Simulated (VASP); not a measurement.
Runs of VASP 6.6.1 on LiBr. The structure is that of space group Fm-3m (No. 225), or close to it. The cells are those of the table. 

| cell | gap on the mesh (eV) | pressure (GPa) |
| --- | --- | --- |
| a = 4.021 Å, angles 60.0°, 2 atoms | 4.38 | (b) |
| a = 3.611 Å, angles 60.0°, 2 atoms | 5.54 | (a) |
| a = 3.775 Å, angles 60.0°, 2 atoms | 5.18 | 1.2 |
| a = 3.722 Å, angles 60.0°, 2 atoms | 5.40 | 2.8 |
| a = 3.927 Å, angles 60.0°, 2 atoms | 4.65 | (c) |

Alike in all rows: task single point; level PBEsol; potentials or basis VASP PAW PBE potentials, release 64 (Li_sv, Br); no spin polarisation; k mesh 8 × 8 × 8; cutoff (eV) 750; smearing gaussian 0.05 eV.

Fill in the values left out.

(a) 7.3; (b) -3.1; (c) -1.9.

Caveats: the PAW data sets were made with another functional, which shifts forces and pressure a little; the cell stands under tension (at least some runs); the cell stands under pressure (at least some runs).

A k mesh can miss the band edges, and the runs leave out spin-orbit coupling on Br.

Time and hardware: 5 timed runs behind this (PBEsol single point; inputs of 2 atoms) took 7 to 12 s of wall time each (median 11 s), on one MPI rank of Intel Xeon Platinum 8488C (Sapphire Rapids). Launch command: `mpirun -np 1 vasp_std > vasp.out`. The hosts were shared with other jobs, which can slow a run.
